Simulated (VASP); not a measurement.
Zn5O: relaxation of cell and atoms with PBE

Zn5O:

```xyz
6
Lattice="4.0529 0.0000 0.0000 -2.0264 3.5099 0.0000 0.0000 0.0000 6.2172" Properties=species:S:1:pos:R:3 pbc="T T T"
Zn    0.0000    0.0000    5.5946
Zn    2.0264    0.0000    4.5474
Zn   -1.0132    1.7549    4.5474
Zn    1.0132    1.7549    4.5474
Zn    0.0000    0.0000    2.5892
O     0.0000    0.0000    0.8683
```

The cell was generated, and may not be a known phase.

```
Program                : VASP 6.6.1
Task                   : relaxation of cell and atoms
Functional             : PBE
Potentials or basis    : VASP PAW PBE potentials, release 64 (Zn, O)
Cutoff                 : 600 eV
k mesh                 : 6 × 6 × 4
Occupations            : gaussian, width 0.1 eV
Spin                   : no spin polarisation
Dipole correction      : no
Further INCAR settings : ALGO = Normal; EDIFF = 1e-07; IBRION = 2; EDIFFG = -0.04; NSW = 90; ISIF = 3
```

| Property | Result |
| --- | --- |
| Relaxed volume | 22.13 Å³/atom |
| Relaxed cell | a = 4.968 Å, b = 4.968 Å, c = 6.212 Å, α = 90.00°, β = 90.00°, γ = 120.00° |
| Space group after relaxing (to 0.1 Å) | P6/mmm (No. 191) |
| Energy gained by relaxing | 1514.6 meV/atom |
| Ionic steps | 36 |
| Pressure after relaxing | 0.0 GPa |
| Largest force after relaxing | 0.009 eV/Å |
| Band gap on the k mesh | zero (bands 33 and 34 overlap by 2.09 eV) |

Forces on the atoms (eV/Å):
```
Zn   0.000  0.000  0.006
Zn   0.000  0.000  0.004
Zn   0.000  0.000  0.004
Zn   0.000  0.000  0.004
Zn   0.000  0.000 -0.007
O    0.000  0.000 -0.009
```

Step by step:
| step | energy change (eV) | largest force (eV/Å) | pressure (GPa) | volume (Å³) |
| --- | --- | --- | --- | --- |
| 1 | 0.0000 | 13.0687 | 71.63 | 88.44 |
| 2 | -4.8539 | 10.9364 | -1.94 | 202.20 |
| 3 | -7.0777 | 7.1089 | 8.14 | 132.01 |
| 4 | -7.0486 | 7.6094 | 4.39 | 143.24 |
| 5 | -6.5476 | 2.0810 | -6.67 | 172.81 |
| 6 | -7.1317 | 2.2485 | -5.67 | 163.65 |
| 7 | -7.4734 | 1.8061 | -4.35 | 157.63 |
| 8 | -7.6580 | 1.4043 | -1.45 | 150.32 |
| 9 | -7.6598 | 1.4136 | -1.91 | 151.22 |
| 10 | -8.1798 | 1.7375 | -2.65 | 148.11 |
| 11 | -8.5116 | 4.4640 | 1.81 | 136.90 |
| 12 | -8.6369 | 2.6807 | -2.48 | 144.27 |
| 13 | -8.8701 | 2.1305 | -1.44 | 140.73 |
| 14 | -8.6862 | 4.8528 | 0.83 | 135.83 |
| 15 | -8.9447 | 0.9231 | -1.09 | 138.87 |
| 16 | -9.0022 | 0.1803 | -1.20 | 137.08 |
| 17 | -9.0040 | 0.3438 | -1.19 | 136.70 |
| 18 | -9.0181 | 0.2193 | -0.28 | 134.29 |
| 19 | -9.0199 | 0.1530 | 0.20 | 133.08 |
| 20 | -9.0240 | 0.1502 | 0.21 | 133.06 |
| 21 | -9.0343 | 0.2389 | 0.24 | 132.99 |
| 22 | -9.0460 | 0.4272 | 0.33 | 132.84 |
| 23 | -9.0471 | 0.5142 | 0.39 | 132.78 |
| 24 | -9.0484 | 0.5011 | 0.37 | 132.80 |
| 25 | -9.0523 | 0.4623 | 0.31 | 132.84 |
| 26 | -9.0592 | 0.3851 | 0.19 | 132.94 |
| 27 | -9.0703 | 0.2379 | -0.03 | 133.14 |
| 28 | -9.0807 | 0.0497 | -0.40 | 133.53 |
| 29 | -9.0810 | 0.0917 | -0.46 | 133.60 |
| 30 | -9.0829 | 0.0905 | -0.36 | 133.31 |
| 31 | -9.0862 | 0.0849 | -0.01 | 132.42 |
| 32 | -9.0864 | 0.0830 | 0.15 | 132.10 |
| 33 | -9.0864 | 0.0830 | 0.12 | 132.13 |
| 34 | -9.0868 | 0.0568 | 0.11 | 132.23 |
| 35 | -9.0873 | 0.0447 | 0.10 | 132.52 |
| 36 | -9.0874 | 0.0094 | -0.03 | 132.79 |

Final structure:
```yaml
crystal:
  lattice:
    - [4.96824, 0.00000, 0.00000]
    - [-2.48412, 4.30263, 0.00000]
    - [0.00000, 0.00000, 6.21188]
  atoms:
    - { symbol: Zn, position: [0.00000, 0.00000, 0.90278] }
    - { symbol: Zn, position: [0.50000, 0.00000, 0.69116] }
    - { symbol: Zn, position: [0.00000, 0.50000, 0.69116] }
    - { symbol: Zn, position: [0.50000, 0.50000, 0.69116] }
    - { symbol: Zn, position: [0.00000, 0.00000, 0.48172] }
    - { symbol: O, position: [0.00000, 0.00000, 0.19225] }
```

Levels at points of the mesh, in eV from the Fermi level:
```csv
k point,band 29,band 30,band 31,band 32,band 33,band 34,band 35,band 36,band 37,band 38
"(0.00, 0.00, 0.00)",-2.15,-2.15,-0.94,-0.13,0.18,0.18,0.80,1.63,1.63,3.47
"(0.50, 0.00, 0.00)",-4.18,-2.47,-2.09,-1.54,-0.56,0.14,1.78,3.49,5.27,5.67
"(0.00, 0.00, 0.50)",-2.05,-1.60,-1.60,-0.93,-0.60,-0.60,1.07,1.67,1.67,5.72
"(0.50, 0.00, 0.50)",-3.36,-2.13,-1.88,-1.68,-1.58,0.01,0.74,3.93,4.72,5.91
```

Run time: 20 min on 1 thread of Intel(R) Xeon(R) 6975P-C (Granite Rapids), on a shared host, peak memory 0.26 GiB.

Caveat: the volume moved by over 15 % at a fixed basis, so the end points are rough.
